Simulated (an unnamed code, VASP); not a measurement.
## Two plane-wave programs on Al2Ru

```
Al Ru
1.0
     3.12136    0.00000    0.00000
     0.00000    3.12136    0.00000
     0.50539    0.00000    8.42310
Al Ru
4 2
Direct
  0.50021 0.50000 0.15896
  0.99979 0.00000 0.34104
  0.00021 0.00000 0.65896
  0.49979 0.50000 0.84104
  0.00000 0.00000 0.00000
  0.50000 0.50000 0.50000
```

Change from the starting cell: shear of c along a, cell held, atoms relaxed: +6.0 %.

Alike in both runs: functional PBEsol; k mesh 12 × 12 × 4; occupations gaussian, width 0.1 eV; no spin polarisation.

The unnamed code relaxed the structure, and its values are those at the end. VASP's run is a single point on that final structure, the one shown.

|  | VASP | unnamed code |
| --- | --- | --- |
| version | VASP 6.6.1 | unnamed code |
| potentials or method | VASP PAW PBE potentials, release 64 (Al, Ru_pv), cutoff 520 eV | scalar-relativistic, plane waves, PAW |
| valence electrons in the cell | 40 | 44 |

```tsv
	VASP	unnamed code	unnamed code less VASP
gap on the k mesh at the Fermi level (eV)	none	none	-
pressure (GPa)	0.6	0.5	-0.10
```

VASP's potentials were made for PBE, not for PBEsol. A gap of «none» marks a metal or a gap that the smearing closes. With one functional, cell and mesh, what is left measures potentials, basis and numerics. VASP's potentials hold 40 valence electrons a cell and the unnamed code's 44, so a difference there can come from the potentials and not from the codes. The unnamed code's warnings: stress scf threshold loose.

Cost of the runs:

|  | unnamed code | VASP |
| --- | --- | --- |
| wall time | 57 s | not given |
| run on | 1 thread | 1 core |
| processor | Intel Xeon Platinum 8259CL (Skylake/Cascade Lake) | Intel Xeon Platinum 8488C (Sapphire Rapids) |
| launch command | `dft run input.yaml --threads 1 --pin off --max-ram 2560MiB --backend cpu --events-out ev --progress --plain --runs-dir out` | `mpirun -np 1 vasp_std > vasp.out` |

Each run was timed once on a shared host, so it is rough. The unnamed code's time covers its whole relaxation, of 2 steps. The unnamed code was a development build. These times show the scale of the cost.
